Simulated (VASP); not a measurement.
# SnTe (Fmm2) in VASP: single point with LDA

Aim: the single point of SnTe with LDA.

All numbers are computed with VASP 6.6.1; they aren't measurements. Logs are shortened: lines on timing, memory, paths and dates and some standing lists are left out, and cuts for length are marked.

## (1) The cell of the first run

Symmetry: Fmm2, No. 42, orthorhombic system. The conventional cell has a = 6.164 Å, b = 6.382 Å, c = 6.164 Å, α = 90.00°, β = 90.00°, γ = 90.00°. Within 3.6 Å of Sn (site symmetry mm2) lie 6 Te at 2.76 to 3.41 Å. Te (site symmetry mm2) has 6 Sn at 2.76 to 3.41 Å within 3.6 Å.

## (2) Single point, LDA (atoms displaced along a vibrational mode, the cell strained)

INCAR

```
  PREC = Accurate
  ENCUT = 520
  EDIFF = 1E-7
  ISMEAR = 0
  SIGMA = 0.03
  LREAL = False
  LASPH = True
  NELM = 100
  ALGO = Normal
  ISIF = 2
  LWAVE = False
  LCHARG = True
  LELF = True
  LVHAR = True
  NBANDS = 17
```

KPOINTS

```
regular mesh
0
Gamma
  10 10 10
```

POSCAR

```
SnTe
1.0
    0.0000000000      3.0822275710      3.1912212004
    3.0822275710      0.0000000000      3.1912212004
    3.0822275710      3.0822275710      0.0000000000
Sn Te
1 1
Direct
    0.0272561802     -0.0272561802     -0.0272561802
    0.4746427810      0.5253572190      0.5253572190
```

Potentials or basis: VASP PAW LDA potentials, release 64 (Sn_d, Te).

Started as:

```bash
> cat potpaw_LDA.64/Sn_d/POTCAR potpaw_LDA.64/Te/POTCAR > POTCAR
> mpirun -np 1 vasp_std > vasp.out
```

OUTCAR:

```text
PREC = Accurate
   ENCUT = 520
   EDIFF = 1E-7
   ISMEAR = 0
   LREAL = False
   LASPH = True
   NELM = 100
   ISIF = 2

 ion  position               nearest neighbor table
   1  0.027  0.973  0.973-   2 2.76   2 3.10   2 3.10   2 3.21   2 3.21   2 3.41
   2  0.475  0.525  0.525-   1 2.76   1 3.10   1 3.10   1 3.21   1 3.21   1 3.41

  LATTYP: Found a body centered tetragonal cell.
 ALAT       =     4.3589280332
 C/A-ratio  =     1.4642229356

  Lattice vectors:

 A1 = (  -3.0822275710,   0.0000000000,   3.1912212004)
 A2 = (   3.0822275710,   0.0000000000,   3.1912212004)
 A3 = (   0.0000000000,   3.0822275710,  -3.1912212004)

Analysis of symmetry for initial positions (statically):
=====================================================================
 Subroutine PRICEL returns:
 Original cell was already a primitive cell.

 Routine SETGRP: Setting up the symmetry group for a
 body centered tetragonal supercell.

 Subroutine GETGRP returns: Found  4 space group operations
 (whereof  4 operations were pure point group operations)
 out of a pool of 16 trial point group operations.

The static configuration has the point symmetry C_2v.

Analysis of symmetry for dynamics (positions and initial velocities):
=====================================================================
 Subroutine PRICEL returns:
 Original cell was already a primitive cell.

 Routine SETGRP: Setting up the symmetry group for a
 body centered tetragonal supercell.

 Subroutine GETGRP returns: Found  4 space group operations
 (whereof  4 operations were pure point group operations)
 out of a pool of 16 trial point group operations.

The dynamic configuration has the point symmetry C_2v.

 Subroutine INISYM returns: Found  4 space group operations
 (whereof  4 operations are pure point group operations),
 and found     1 'primitive' translations

----------------------------------------------------------------------------------------

                                     Primitive cell

  volume of cell :      60.6340

  direct lattice vectors                    reciprocal lattice vectors
     0.000000000  3.082227571  3.191221200    -0.162220339  0.162220339  0.156679832
     3.082227571  0.000000000  3.191221200     0.162220339 -0.162220339  0.156679832
     3.082227571  3.082227571  0.000000000     0.162220339  0.162220339 -0.156679832

  length of vectors
     4.436667618  4.436667618  4.358928033     0.277811890  0.277811890  0.277811890

  position of ions in fractional coordinates (direct lattice)
     0.027256180  0.972743820  0.972743820
     0.474642781  0.525357219  0.525357219

  ion indices of the primitive-cell ions
   primitive index   ion index
                 1           1
                 2           2

----------------------------------------------------------------------------------------

 KPOINTS: regular mesh

Automatic generation of k-mesh.
 Grid dimensions read from file:
 generate k-points for:   10   10   10

 Generating k-lattice:

  Cartesian coordinates                     Fractional coordinates (reciprocal lattice)
    -0.016222034  0.016222034  0.015667983     0.100000000  0.000000000  0.000000000
     0.016222034 -0.016222034  0.015667983     0.000000000  0.100000000  0.000000000
     0.016222034  0.016222034 -0.015667983     0.000000000  0.000000000  0.100000000

  Length of vectors
     0.027781189  0.027781189  0.027781189

  Shift w.r.t. Gamma in fractional coordinates (k-lattice)
     0.000000000  0.000000000  0.000000000

 Subroutine IBZKPT returns following result:
 ===========================================

 Found    171 irreducible k-points:

 Following reciprocal coordinates:
            Coordinates               Weight
  0.000000  0.000000  0.000000      1.000000
  0.100000 -0.000000  0.000000      8.000000
  0.200000 -0.000000  0.000000      8.000000
  0.300000 -0.000000  0.000000      8.000000
  0.400000 -0.000000  0.000000      8.000000
  0.500000 -0.000000  0.000000      4.000000
[... 16 lines left out ...]
  0.300000  0.300000  0.000000      2.000000
  0.400000  0.300000  0.000000      8.000000
 [... further k-points ...]
   k-points           NKPTS =    171   k-points in BZ     NKDIM =    171   number of bands    NBANDS=     17
   number of dos      NEDOS =    301   number of ions     NIONS =      2
   total plane-waves  NPLWV =  41472
   dimension x,y,z NGX =    36 NGY =   36 NGZ =   32
   dimension x,y,z NGXF=    72 NGYF=   72 NGZF=   64
   ions per type =               1   1
   NGX,Y,Z   is equivalent  to a cutoff of  13.49, 13.49, 12.20 a.u.
   NGXF,Y,Z  is equivalent  to a cutoff of  26.98, 26.98, 24.41 a.u.
 SYSTEM =  unknown system
   PREC   = accura    normal or accurate (medium, high low for compatibility)
   ISTART =      0    job   : 0-new  1-cont  2-samecut
   ICHARG =      2    charge: 1-file 2-atom 10-const
   ISPIN  =      1    spin polarized calculation?
   LNONCOLLINEAR =      F non collinear calculations
   LSORBIT =      F    spin-orbit coupling
   LASPH  =      T    aspherical Exc in radial PAW
   ENCUT  =  520.0 eV  38.22 Ry    6.18 a.u.   8.25  8.25  8.10*2*pi/ulx,y,z
   NELM   =    100;   NELMIN=  2; NELMDL= -5     # of ELM steps
   EDIFF  = 0.1E-06   stopping-criterion for ELM
   LREAL  =      F    real-space projection
   EDIFFG = 0.1E-05   stopping-criterion for IOM
   NSW    =      0    number of steps for IOM
   IBRION =     -1    ionic relax: 0-MD 1-quasi-New 2-CG
   NFREE  =      0    steps in history (QN), initial steepest desc. (CG)
   ISIF   =      2    stress and relaxation
   ISYM   =      2    0-nonsym 1-usesym 2-fastsym
   POTIM  = 0.5000    time-step for ionic-motion
   TEBEG  =    0.0;   TEEND  =   0.0 temperature during run
   PSTRESS=    0.0 pullay stress
   NELECT =      20.0000    total number of electrons
   NUPDOWN=      -1.0000    fix difference up-down
   EMIN   =  10.00;   EMAX   =-10.00  energy-range for DOS
   EFERMI =   0.00;   METHOD = LEGACY
   ISMEAR =     0;   SIGMA  =   0.03  broadening in eV -4-tet -1-fermi 0-gaus
   EFERMI_NEDOS =   21; number of points for ismear=-14 and -15
   IALGO  =     38    algorithm
   IMIX   =      4    mixing-type and parameters
     AMIX     =   0.40;   BMIX     =  1.00
     AMIX_MAG =   1.60;   BMIX_MAG =  1.00
  volume/ion in A,a.u.               =      30.32       204.59
  Fermi-wavevector in a.u.,A,eV,Ry     =   1.131131  2.137527 17.408060  1.279456
  Thomas-Fermi vector in A             =   2.267829
   LORBIT       =      0    0 simple, 1 ext, 2 COOP (PROOUT), +10 PAW based schemes
   GGA     = CA    functional components
   LHFCALC =     F    Hartree Fock is set to
   AEXX    =    0.0000 exact exchange contribution
   IVDW    =     0    specifies the selected vdW correction
   LEPSILON=     F    determine dielectric tensor
   LRPA    =     F    only Hartree local field effects (RPA)
 non-spin polarized calculation
 Gauss-broadening in eV      SIGMA  =   0.03
  energy-cutoff  :      520.00
  volume of cell :       60.63
 maximum number of plane-waves:      1662
 NGX is ok and might be reduce to    36

 number of electron      19.9999998 magnetization

 Free energy of the ion-electron system (eV)
  ---------------------------------------------------
  ext. energy  EPLUGINS =         0.00000000
  ---------------------------------------------------
  free energy    TOTEN  =        -8.72255798 eV

  energy without entropy =       -8.72255798  energy(sigma->0) =       -8.72255798

 E-fermi :   6.9769     XC(G=0):  -9.8564

 val. band max:        6.8444872051   @ k =   0.0000  -0.2000   0.2000
 cond. band min:       7.4106267255   @ k =  -0.4000   0.1000   0.2000
 fundamental gap:      0.5661395204
 Fermi energy:         6.9769038129

 k-point     1 :       0.0000    0.0000    0.0000
  band No.  band energies     occupation
      1     -14.6216      2.00000
      2     -14.6113      2.00000
      3     -14.6062      2.00000
      4     -14.5960      2.00000
      5     -14.5885      2.00000
      6      -6.0528      2.00000
[... 9 lines left out ...]
     16      12.4435      0.00000
     17      13.7322      0.00000

 k-point     2 :       0.1000   -0.0000    0.0000
  band No.  band energies     occupation
      1     -14.6219      2.00000
      2     -14.6120      2.00000
      3     -14.6058      2.00000
      4     -14.5956      2.00000
      5     -14.5878      2.00000
      6      -5.9655      2.00000
[... 9 lines left out ...]
     16      12.3476      0.00000
     17      14.3566      0.00000

 k-point     3 :       0.2000   -0.0000    0.0000
  band No.  band energies     occupation
      1     -14.6230      2.00000
      2     -14.6140      2.00000
      3     -14.6047      2.00000
      4     -14.5943      2.00000
      5     -14.5859      2.00000
      6      -5.7133      2.00000
[... 9 lines left out ...]
     16      12.7232      0.00000
     17      15.7332      0.00000

 k-point     4 :       0.3000   -0.0000    0.0000
  band No.  band energies     occupation
      1     -14.6247      2.00000
      2     -14.6164      2.00000
      3     -14.6034      2.00000
      4     -14.5925      2.00000
      5     -14.5835      2.00000
      6      -5.3341      2.00000
[... 9 lines left out ...]
     16      13.5826      0.00000
     17      17.3751      0.00000

 k-point     5 :       0.4000   -0.0000    0.0000
  band No.  band energies     occupation
      1     -14.6262      2.00000
      2     -14.6183      2.00000
      3     -14.6024      2.00000
      4     -14.5910      2.00000
      5     -14.5813      2.00000
      6      -4.9316      2.00000
[... 9 lines left out ...]
     16      14.8227      0.00000
     17      17.2837      0.00000

 k-point     6 :       0.5000   -0.0000    0.0000
  band No.  band energies     occupation
      1     -14.6268      2.00000
      2     -14.6191      2.00000
      3     -14.6021      2.00000
      4     -14.5904      2.00000
      5     -14.5805      2.00000
      6      -4.7361      2.00000
[... 9 lines left out ...]
     16      15.9920      0.00000
     17      16.3280      0.00000

 k-point     7 :       0.1000    0.1000    0.0000
  band No.  band energies     occupation
      1     -14.6233      2.00000
      2     -14.6109      2.00000
      3     -14.6052      2.00000
      4     -14.5948      2.00000
      5     -14.5889      2.00000
      6      -5.9460      2.00000
[... 9 lines left out ...]
     16      12.6008      0.00000
     17      14.5922      0.00000

 k-point     8 :       0.2000    0.1000    0.0000
  band No.  band energies     occupation
      1     -14.6251      2.00000
      2     -14.6113      2.00000
      3     -14.6038      2.00000
      4     -14.5934      2.00000
      5     -14.5885      2.00000
      6      -5.7583      2.00000
[... 9 lines left out ...]
     16      13.1039      0.00000
     17      15.3165      0.00000
[... 203 lines left out ...]
      1     -14.6318      2.00000
      2     -14.6146      2.00000
      3     -14.5995      2.00000
      4     -14.5885      2.00000
      5     -14.5848      2.00000
      6      -4.6957      2.00000
[... 9 lines left out ...]
     16      16.1517      0.00000
     17      16.6541      0.00000

 k-point    20 :      -0.4000    0.2000    0.0000
  band No.  band energies     occupation
      1     -14.6301      2.00000
      2     -14.6166      2.00000
      3     -14.6006      2.00000
      4     -14.5893      2.00000
      5     -14.5823      2.00000
      6      -4.5973      2.00000
[... 9 lines left out ...]
     16      14.8710      0.00000
     17      17.3001      0.00000

 k-point    21 :      -0.3000    0.2000    0.0000
  band No.  band energies     occupation
      1     -14.6275      2.00000
      2     -14.6175      2.00000
      3     -14.6023      2.00000
      4     -14.5911      2.00000
      5     -14.5809      2.00000
      6      -4.8182      2.00000
[... 9 lines left out ...]
     16      15.2907      0.00000
     17      16.1955      0.00000

 k-point    22 :      -0.2000    0.2000    0.0000
  band No.  band energies     occupation
      1     -14.6248      2.00000
      2     -14.6173      2.00000
      3     -14.6039      2.00000
      4     -14.5930      2.00000
      5     -14.5812      2.00000
      6      -5.1832      2.00000
[... 9 lines left out ...]
     16      14.7632      0.00000
     17      15.5372      0.00000

 k-point    23 :       0.3000    0.3000    0.0000
  band No.  band energies     occupation
      1     -14.6344      2.00000
      2     -14.6081      2.00000
      3     -14.5987      2.00000
      4     -14.5913      2.00000
      5     -14.5879      2.00000
      6      -5.1970      2.00000
[... 9 lines left out ...]
     16      15.6381      0.00000
     17      15.8375      0.00000

 k-point    24 :       0.4000    0.3000    0.0000
  band No.  band energies     occupation
      1     -14.6366      2.00000
      2     -14.6085      2.00000
      3     -14.5973      2.00000
      4     -14.5909      2.00000
      5     -14.5864      2.00000
      6      -4.9234      2.00000
[... 9 lines left out ...]
     16      16.4251      0.00000
     17      16.8345      0.00000

 [... further k-points ...]
[... 5 lines left out ...]
  --------------------------------------------------------------------------------------
  -------------------------------------------------------------------------------------
  Total        2.5091097      0.7635492     -0.9668185      0.0000000      0.0000000      0.0000000
  in kB       66.3000608     20.1758247    -25.5469596      0.0000000      0.0000000      0.0000000
  external PRESSURE =      20.3096420 kB  Pullay stress =       0.0000000 kB

 VOLUME and BASIS-vectors are now :
 -----------------------------------------------------------------------------
  energy-cutoff  :      520.00
  volume of cell :       60.63
      direct lattice vectors                 reciprocal lattice vectors
     0.000000000  3.082227571  3.191221200    -0.162220339  0.162220339  0.156679832
     3.082227571  0.000000000  3.191221200     0.162220339 -0.162220339  0.156679832
     3.082227571  3.082227571  0.000000000     0.162220339  0.162220339 -0.156679832

 POSITION                                       TOTAL-FORCE (eV/Angst)
 -----------------------------------------------------------------------------------
      5.99644      3.08223      3.19122         0.870474      0.000000      0.000000
      3.23854      3.08223      3.19122        -0.870474      0.000000      0.000000
 -----------------------------------------------------------------------------------
    total drift:                               -0.000384      0.000006      0.000031

  FREE ENERGIE OF THE ION-ELECTRON SYSTEM (eV)
  ---------------------------------------------------
  free  energy   TOTEN  =        -8.7225579844 eV

  energy  without entropy=       -8.7225579844  energy(sigma->0) =       -8.72255798
```

It took 82 s on 1 thread of Intel Xeon 6975P-C (Granite Rapids), shared host; peak memory 0.3 GiB.

What came out:

```yaml
Free_energy: -8.7226 eV
Pressure: 2.0 GPa
Largest_force: 0.870 eV/Å
Band_gap_on_the_k_mesh: 0.57 eV (least direct gap 0.67 eV)
```

Forces in eV/Å, atoms in the order of the input:
```
Sn   0.870  0.000  0.000
Te  -0.870  0.000  0.000
```

Stress tensor (GPa, compression positive):
```
 6.63  0.00  0.00
 0.00  2.02  0.00
 0.00  0.00 -2.55
```

Caveat: the cell differs from its parent crystal (atoms displaced along a vibrational mode, the cell strained); the stress differs along the axes, from -3 to 7 GPa; semilocal functionals underestimate gaps, and a narrow one can read as zero; spin-orbit coupling is left out, which moves the levels of the heavy elements.
